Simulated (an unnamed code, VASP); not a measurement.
# Two plane-wave programs on GeSO

```
CELL_PARAMETERS angstrom
3.23471 0.00000 0.00000
-1.61735 2.74641 0.00000
0.00000 0.00000 32.00000
ATOMIC_POSITIONS crystal
Ge 0.00288 0.00576 0.50524
O 0.32958 0.65916 0.53409
S 0.66754 0.33508 0.46067
```

Change from the starting cell: strain along x +0.020, atoms relaxed.

Alike in both runs: functional PBE; dispersion D3(BJ); k mesh 15 × 15 × 1; occupations gaussian, width 0.02 eV; no spin polarisation.

The unnamed code relaxed the structure, and its values are those at the end. VASP's run is a single point on that final structure, the one shown.

```csv
,VASP,unnamed code
version,VASP 6.6.1,unnamed code
potentials or method,"VASP PAW PBE potentials, release 64 (Ge_d, O, S)","scalar-relativistic, plane waves, PAW"
plane-wave cutoff (eV),520,420
valence electrons in the cell,26,26
```

```tsv
	VASP	unnamed code	unnamed code less VASP
gap on the k mesh at the Fermi level (eV)	0.56	0.57	+0.014
least direct gap on the mesh (eV)	0.56	0.57	+0.014
rms of the force components (eV/Å)	0.023	0.000	-0.0231
```

The unnamed code's warnings: stress scf threshold loose.
